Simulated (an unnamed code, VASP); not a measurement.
**Two plane-wave programs on In3GaP4**

The input INCAR:

```
  PREC = Accurate
  ENCUT = 520
  EDIFF = 1E-6
  ISMEAR = 0
  SIGMA = 0.02
  LREAL = False
  LASPH = True
  NELM = 80
  ALGO = Normal
  ISIF = 2
  LWAVE = False
  LCHARG = False
  GGA = PE
  NBANDS = 46
```

File KPOINTS:

```
regular mesh
0
Gamma
  6 6 6
```

Contents of POSCAR:

```
In3GaP4
1.0
    5.8461725000      0.0000000000      0.0000000000
    0.0000000000      5.8461725000      0.0000000000
    0.0000000000      0.0000000000      5.8461725000
In Ga P
3 1 4
Direct
    0.5000000000      0.0000000000      0.5000000000
    0.5000000000      0.5000000000      0.0000000000
    0.0000000000      0.5000000000      0.5000000000
    0.0000000000      0.0000000000      0.0000000000
    0.2390280000      0.7609720000      0.7609720000
    0.2390280000      0.2390280000      0.2390280000
    0.7609720000      0.7609720000      0.2390280000
    0.7609720000      0.2390280000      0.7609720000
```

Input for the unnamed code:

```yaml
crystal:
  lattice:
    - [5.8461725, 0.0, 0.0]
    - [0.0, 5.8461725, 0.0]
    - [0.0, 0.0, 5.8461725]
  atoms:
    - { symbol: In, position: [0.5, 0.0, 0.5] }
    - { symbol: In, position: [0.5, 0.5, 0.0] }
    - { symbol: In, position: [0.0, 0.5, 0.5] }
    - { symbol: Ga, position: [0.0, 0.0, 0.0] }
    - { symbol: P, position: [0.239028, 0.760972, 0.760972] }
    - { symbol: P, position: [0.239028, 0.239028, 0.239028] }
    - { symbol: P, position: [0.760972, 0.760972, 0.239028] }
    - { symbol: P, position: [0.760972, 0.239028, 0.760972] }
basis:
  ecutwfc: 420
kpoints:
  mp_grid: { grid: [6, 6, 6] }
  band_path:
    path:
      - [[0.0, 0.0, 0.0], [0.0, 0.5, 0.0], [0.5, 0.5, 0.0], [0.0, 0.0, 0.0], [0.5, 0.5, 0.5], [0.0, 0.5, 0.0]]
      - [[0.5, 0.5, 0.5], [0.5, 0.5, 0.0]]
    npoints: 14
hamiltonian:
  xc: pbe
scf:
  occupations: { method: gaussian, width: 0.02 }
  n_extra_bands: 20
output:
  forces: true
  stress: true
  eigenvalues: true
  populations: true
  dos: { projected: true, de: 0.02, nscf_kmesh: { grid: [9, 9, 9] } }
  bader: true
  write_density: true
  write_potential: true
  elf: true
  volumetric_format: npy
```

Alike in both runs: task single point; functional PBE; k mesh 6 × 6 × 6; occupations gaussian, width 0.02 eV; no spin polarisation.

|  | VASP | unnamed code |
| --- | --- | --- |
| version | VASP 6.6.1 | unnamed code |
| potentials or method | VASP PAW PBE potentials, release 64 (In_d, Ga_d, P) | scalar-relativistic, plane waves, PAW |
| plane-wave cutoff (eV) | 520 | 420 |
| valence electrons in the cell | 72 | 72 |

VASP gave:

* gap on the k mesh at the Fermi level (eV): 0.61
* least direct gap on the mesh (eV): 0.61
* pressure (GPa): 0.0
* rms of the force components (eV/Å): 0.008

Estimate the unnamed code's values.

gap on the k mesh at the Fermi level (eV): 0.62; least direct gap on the mesh (eV): 0.62; pressure (GPa): 0.0; rms of the force components (eV/Å): 0.006.

Atom by atom the forces differ by 0.001 eV/Å (rms over components). With one functional, cell and mesh, what is left measures potentials, basis and numerics.

Time and hardware:

|  | unnamed code | VASP |
| --- | --- | --- |
| wall time | 44 s | not given |
| run on | 4 threads | 1 core |
| processor | Arm Neoverse V2 | Intel Xeon 6975P-C (Granite Rapids) |
| launch command | `dft run input.yaml --threads 4 --pin off --max-ram 8192MiB --backend cpu --events-out ev --progress --plain --runs-dir out` | `mpirun -np 1 vasp_std > vasp.out` |

Each time is that of a single run on a shared host, so it is rough. A time includes anything else that the run computed. The unnamed code was a development build. These times show the scale of the cost.
